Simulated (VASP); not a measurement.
# Be (P6_3/mmc) in VASP: single point with RPBE+D3(BJ)

Aim: the single point of Be with RPBE+D3(BJ).

All numbers are computed with VASP 6.6.1; they aren't measurements. Logs are shortened: lines on timing, memory, paths and dates and some standing lists are left out, and cuts for length are marked.

### Step 1. The cell of the first run

Symmetry: P6_3/mmc, No. 194, hexagonal system. Conventional cell: a = 2.216 Å, b = 2.216 Å, c = 3.495 Å, α = 90.00°, β = 90.00°, γ = 120.00°. Within 2.9 Å of Be (site symmetry -6m2) lie 12 Be at 2.17 to 2.22 Å.

### Step 2. Single point, RPBE+D3(BJ)

INCAR reads:

```
SYSTEM = Be
ALGO     = Normal         ! electronic algorithm
EDIFF    = 1E-6           ! SCF threshold, eV
ENCUT    = 600            ! plane-wave cutoff, eV
GGA      = RP             ! functional
GGA_COMPAT= .FALSE.      
ISIF     = 2              ! what is computed and relaxed
ISMEAR   = 0              ! smearing method
IVDW     = 12             ! dispersion correction
LASPH    = .TRUE.         ! aspherical terms in the spheres
LCHARG   = .FALSE.        ! write CHGCAR
LREAL    = .FALSE.        ! projectors in reciprocal space
LWAVE    = .FALSE.        ! write WAVECAR
NBANDS   = 9              ! bands
NELM     = 120            ! most SCF steps
PREC     = Accurate       ! precision mode
SIGMA    = 0.1            ! smearing width, eV
```

KPOINTS reads:

```
k-points
0
G
  24 24 12
  0 0 0
```

POSCAR reads:

```
Be
1.0
    2.2163864285      0.0000000000      0.0000000000
   -1.1081932142      1.9194469517      0.0000000000
    0.0000000000      0.0000000000      3.4951294941
Be
2
Direct
    0.3333333333      0.6666666667      0.2500000000
    0.6666666667      0.3333333333      0.7500000000
```

Potentials or basis: VASP PAW PBE potentials, release 64 (Be).

Started as:

```console
$ cat potpaw_PBE.64/Be/POTCAR > POTCAR
$ mpirun -np 1 vasp_std > vasp.out
```

OUTCAR:

```text
SYSTEM = Be
   EDIFF = 1E-6
   ENCUT = 600
   GGA = RP
   ISIF = 2
   ISMEAR = 0
   IVDW = 12
   LASPH = .TRUE.
   LREAL = .FALSE.
   NELM = 120
   PREC = Accurate
 IVDW          = 12

 ion  position               nearest neighbor table
   1  0.333  0.667  0.250-   2 2.17   2 2.17   2 2.17   2 2.17   2 2.17   2 2.17
   2  0.667  0.333  0.750-   1 2.17   1 2.17   1 2.17   1 2.17   1 2.17   1 2.17

  LATTYP: Found a hexagonal cell.
 ALAT       =     2.2163864285
 C/A-ratio  =     1.5769495108

  Lattice vectors:

 A1 = (   2.2163864285,   0.0000000000,   0.0000000000)
 A2 = (  -1.1081932142,   1.9194469517,   0.0000000000)
 A3 = (   0.0000000000,   0.0000000000,   3.4951294941)

Analysis of symmetry for initial positions (statically):
=====================================================================
 Subroutine PRICEL returns:
 Original cell was already a primitive cell.

 Routine SETGRP: Setting up the symmetry group for a
 hexagonal supercell.

 Subroutine GETGRP returns: Found 24 space group operations
 (whereof 12 operations were pure point group operations)
 out of a pool of 24 trial point group operations.

The static configuration has the point symmetry D_3d.
 The point group associated with its full space group is D_6h.

Analysis of symmetry for dynamics (positions and initial velocities):
=====================================================================
 Subroutine PRICEL returns:
 Original cell was already a primitive cell.

 Routine SETGRP: Setting up the symmetry group for a
 hexagonal supercell.

 Subroutine GETGRP returns: Found 24 space group operations
 (whereof 12 operations were pure point group operations)
 out of a pool of 24 trial point group operations.

The dynamic configuration has the point symmetry D_3d.
 The point group associated with its full space group is D_6h.

 Subroutine INISYM returns: Found 24 space group operations
 (whereof 12 operations are pure point group operations),
 and found     1 'primitive' translations

----------------------------------------------------------------------------------------

                                     Primitive cell

  volume of cell :      14.8691

  direct lattice vectors                    reciprocal lattice vectors
     2.216386428  0.000000000  0.000000000     0.451184860  0.260491700  0.000000000
    -1.108193214  1.919446952  0.000000000     0.000000000  0.520983401  0.000000000
     0.000000000  0.000000000  3.495129494     0.000000000  0.000000000  0.286112432

  length of vectors
     2.216386428  2.216386428  3.495129494     0.520983401  0.520983401  0.286112432

  position of ions in fractional coordinates (direct lattice)
     0.333333333  0.666666667  0.250000000
     0.666666667  0.333333333  0.750000000

  ion indices of the primitive-cell ions
   primitive index   ion index
                 1           1
                 2           2

----------------------------------------------------------------------------------------

 KPOINTS: k-points

Automatic generation of k-mesh.
 Grid dimensions read from file:
 generate k-points for:   24   24   12

 Generating k-lattice:

  Cartesian coordinates                     Fractional coordinates (reciprocal lattice)
     0.018799369  0.010853821  0.000000000     0.041666667  0.000000000  0.000000000
     0.000000000  0.021707642  0.000000000     0.000000000  0.041666667  0.000000000
     0.000000000  0.000000000  0.023842703     0.000000000  0.000000000  0.083333333

  Length of vectors
     0.021707642  0.021707642  0.023842703

  Shift w.r.t. Gamma in fractional coordinates (k-lattice)
     0.000000000  0.000000000  0.000000000

 Subroutine IBZKPT returns following result:
 ===========================================

 Found    427 irreducible k-points:

 Following reciprocal coordinates:
            Coordinates               Weight
  0.000000  0.000000  0.000000      1.000000
  0.041667 -0.000000  0.000000      6.000000
  0.083333  0.000000  0.000000      6.000000
  0.125000 -0.000000  0.000000      6.000000
  0.166667  0.000000  0.000000      6.000000
  0.208333  0.000000  0.000000      6.000000
[... 16 lines left out ...]
  0.416667  0.041667  0.000000     12.000000
  0.458333  0.041667  0.000000     12.000000
 [... further k-points ...]
   k-points           NKPTS =    427   k-points in BZ     NKDIM =    427   number of bands    NBANDS=      9
   number of dos      NEDOS =    301   number of ions     NIONS =      2
   total plane-waves  NPLWV =   9072
   dimension x,y,z NGX =    18 NGY =   18 NGZ =   28
   dimension x,y,z NGXF=    36 NGYF=   36 NGZF=   56
   ions per type =               2
   NGX,Y,Z   is equivalent  to a cutoff of  13.50, 13.50, 13.32 a.u.
   NGXF,Y,Z  is equivalent  to a cutoff of  27.00, 27.00, 26.64 a.u.
 SYSTEM =  Be
   PREC   = accura    normal or accurate (medium, high low for compatibility)
   ISTART =      0    job   : 0-new  1-cont  2-samecut
   ICHARG =      2    charge: 1-file 2-atom 10-const
   ISPIN  =      1    spin polarized calculation?
   LNONCOLLINEAR =      F non collinear calculations
   LSORBIT =      F    spin-orbit coupling
   LASPH  =      T    aspherical Exc in radial PAW
   ENCUT  =  600.0 eV  44.10 Ry    6.64 a.u.   4.43  4.43  6.98*2*pi/ulx,y,z
   NELM   =    120;   NELMIN=  2; NELMDL= -5     # of ELM steps
   EDIFF  = 0.1E-05   stopping-criterion for ELM
   LREAL  =      F    real-space projection
   EDIFFG = 0.1E-04   stopping-criterion for IOM
   NSW    =      0    number of steps for IOM
   IBRION =     -1    ionic relax: 0-MD 1-quasi-New 2-CG
   NFREE  =      0    steps in history (QN), initial steepest desc. (CG)
   ISIF   =      2    stress and relaxation
   ISYM   =      2    0-nonsym 1-usesym 2-fastsym
   POTIM  = 0.5000    time-step for ionic-motion
   TEBEG  =    0.0;   TEEND  =   0.0 temperature during run
   PSTRESS=    0.0 pullay stress
   NELECT =       4.0000    total number of electrons
   NUPDOWN=      -1.0000    fix difference up-down
   EMIN   =  10.00;   EMAX   =-10.00  energy-range for DOS
   EFERMI =   0.00;   METHOD = LEGACY
   ISMEAR =     0;   SIGMA  =   0.10  broadening in eV -4-tet -1-fermi 0-gaus
   EFERMI_NEDOS =   21; number of points for ismear=-14 and -15
   IALGO  =     38    algorithm
   IMIX   =      4    mixing-type and parameters
     AMIX     =   0.40;   BMIX     =  1.00
     AMIX_MAG =   1.60;   BMIX_MAG =  1.00
  volume/ion in A,a.u.               =       7.43        50.17
  Fermi-wavevector in a.u.,A,eV,Ry     =   1.056817  1.997095 15.195838  1.116863
  Thomas-Fermi vector in A             =   2.192067
   LORBIT       =      0    0 simple, 1 ext, 2 COOP (PROOUT), +10 PAW based schemes
   GGA     = RP    functional components
   LHFCALC =     F    Hartree Fock is set to
   AEXX    =    0.0000 exact exchange contribution
   IVDW    =    12    specifies the selected vdW correction
   LEPSILON=     F    determine dielectric tensor
   LRPA    =     F    only Hartree local field effects (RPA)
 non-spin polarized calculation
 Gauss-broadening in eV      SIGMA  =   0.10
  energy-cutoff  :      600.00
  volume of cell :       14.87
 maximum number of plane-waves:       515
 NGX is ok and might be reduce to    18

 number of electron       4.0000000 magnetization

 Free energy of the ion-electron system (eV)
  ---------------------------------------------------
  ext. energy  EPLUGINS =         0.00000000
  ---------------------------------------------------
  free energy    TOTEN  =        -6.97974709 eV

  energy without entropy =       -6.97869952  energy(sigma->0) =       -6.97922330

 E-fermi :   7.6087     XC(G=0): -10.8103

 val. band max:        7.6052510656   @ k =   0.2917   0.2917   0.0833
 cond. band min:       7.6139167047   @ k =   0.2917   0.2917   0.0000
 fundamental gap:      0.0086656391
 Fermi energy:         7.6086957175

 k-point     1 :       0.0000    0.0000    0.0000
  band No.  band energies     occupation
      1      -4.1091      2.00000
      2       2.9642      2.00000
      3       8.8939      0.00000
      4      24.6171      0.00000
      5      24.6171      0.00000
      6      27.5839      0.00000
      7      27.5839      0.00000
      8      29.8259      0.00000
      9      35.7147      0.00000

 k-point     2 :       0.0417   -0.0000    0.0000
  band No.  band energies     occupation
      1      -4.0577      2.00000
      2       3.0326      2.00000
      3       8.9076      0.00000
      4      24.1497      0.00000
      5      24.2475      0.00000
      6      27.5982      0.00000
      7      27.8073      0.00000
      8      29.7288      0.00000
      9      34.7786      0.00000

 k-point     3 :       0.0833    0.0000    0.0000
  band No.  band energies     occupation
      1      -3.9034      2.00000
      2       3.2376      2.00000
      3       8.9469      0.00000
      4      22.9333      0.00000
      5      23.4272      0.00000
      6      27.6063      0.00000
      7      28.1585      0.00000
      8      29.4052      0.00000
      9      33.2180      0.00000

 k-point     4 :       0.1250   -0.0000    0.0000
  band No.  band energies     occupation
      1      -3.6460      2.00000
      2       3.5790      2.00000
      3       9.0054      0.00000
      4      21.3054      0.00000
      5      22.4789      0.00000
      6      27.5523      0.00000
      7      28.2856      0.00000
      8      28.7632      0.00000
      9      31.4611      0.00000

 k-point     5 :       0.1667    0.0000    0.0000
  band No.  band energies     occupation
      1      -3.2854      2.00000
      2       4.0561      2.00000
      3       9.0672      0.00000
      4      19.5323      0.00000
      5      21.5374      0.00000
      6      27.3050      0.00000
      7      27.6918      0.00000
      8      28.1233      0.00000
      9      29.8130      0.00000

 k-point     6 :       0.2083    0.0000    0.0000
  band No.  band energies     occupation
      1      -2.8216      2.00000
      2       4.6680      2.00000
      3       9.0985      0.00000
      4      17.7977      0.00000
      5      20.6595      0.00000
      6      26.1755      0.00000
      7      26.4707      0.00000
      8      27.7619      0.00000
      9      28.7828      0.00000
[... 169 lines left out ...]
 k-point    21 :       0.3333    0.0417    0.0000
  band No.  band energies     occupation
      1      -0.3627      2.00000
      2       7.7393      0.06466
      3       7.8838      0.00010
      4      14.1394      0.00000
      5      17.9158      0.00000
      6      19.4503      0.00000
      7      21.5953      0.00000
      8      26.1271      0.00000
      9      28.7005      0.00000

 k-point    22 :       0.3750    0.0417    0.0000
  band No.  band energies     occupation
      1       0.5332      2.00000
      2       6.6955      2.00000
      3       9.0479      0.00000
      4      14.1567      0.00000
      5      17.3775      0.00000
      6      17.5868      0.00000
      7      20.4936      0.00000
      8      25.8332      0.00000
      9      28.7114      0.00000

 k-point    23 :       0.4167    0.0417    0.0000
  band No.  band energies     occupation
      1       1.4737      2.00000
      2       5.5742      2.00000
      3      10.2660      0.00000
      4      14.4403      0.00000
      5      15.8908      0.00000
      6      16.8727      0.00000
      7      19.7016      0.00000
      8      25.6313      0.00000
      9      28.7267      0.00000

 k-point    24 :       0.4583    0.0417    0.0000
  band No.  band energies     occupation
      1       2.2898      2.00000
      2       4.6455      2.00000
      3      11.3127      0.00000
      4      14.6021      0.00000
      5      14.7565      0.00000
      6      16.4775      0.00000
      7      19.2924      0.00000
      8      25.5288      0.00000
      9      28.7367      0.00000

 [... further k-points ...]

------------------------ aborting loop because EDIFF is reached ----------------------------------------

 Edisp (eV)   -2.79864

 E8    (eV) :    -1.4732

  FORCE on cell =-STRESS in cart. coord.  units (eV):
  Direction    XX          YY          ZZ          XY          YZ          ZX
  --------------------------------------------------------------------------------------
  -------------------------------------------------------------------------------------
  Total      -1.60053    -1.60053    -1.55911    -0.00000     0.00000     0.00000
  in kB    -172.46087  -172.46087  -167.99774    -0.00000     0.00000     0.00000
  external pressure =     -170.97 kB  Pullay stress =        0.00 kB

 VOLUME and BASIS-vectors are now :
 -----------------------------------------------------------------------------
  energy-cutoff  :      600.00
  volume of cell :       14.87
      direct lattice vectors                 reciprocal lattice vectors
     2.216386428  0.000000000  0.000000000     0.451184860  0.260491700  0.000000000
    -1.108193214  1.919446952  0.000000000     0.000000000  0.520983401  0.000000000
     0.000000000  0.000000000  3.495129494     0.000000000  0.000000000  0.286112432

 POSITION                                       TOTAL-FORCE (eV/Angst)
 -----------------------------------------------------------------------------------
     -0.00000      1.27963      0.87378         0.000000      0.000000      0.000000
      1.10819      0.63982      2.62135         0.000000      0.000000      0.000000
 -----------------------------------------------------------------------------------
    total drift:                                0.000000     -0.000000      0.000000

  FREE ENERGIE OF THE ION-ELECTRON SYSTEM (eV)
  ---------------------------------------------------
  free  energy   TOTEN  =        -9.7783909243 eV

  energy  without entropy=       -9.7773433601  energy(sigma->0) =       -9.77786714
```

Wall time 30 s (1 thread of Intel Xeon 8481C, shared host); peak memory 0.18 GiB.

Results:

```yaml
Free_energy: -9.7784 eV
Pressure: -17.1 GPa
Band_gap_on_the_k_mesh: zero (bands 2 and 3 overlap by 2.15 eV)
Dispersion_energy_per_atom: -1.399 eV
```

Levels at points of the mesh, in eV from the Fermi level:
```tsv
k point	band 1	band 2	band 3	band 4	band 5	band 6
(0.00, 0.00, 0.00)	-11.72	-4.64	1.29	17.01	17.01	19.98
(0.50, 0.00, 0.00)	-5.21	-3.17	3.85	6.73	7.21	10.00
(0.00, 0.00, 0.50)	-9.49	-9.49	11.24	11.24	18.76	18.76
(0.50, 0.00, 0.50)	-3.77	-3.77	1.77	1.77	12.74	12.74
```

Caveat: the cell stands under tension; the dispersion term is far too large for a dense solid, which distorts pressure and volume; the PAW data sets were made with another functional, which shifts forces and pressure a little.
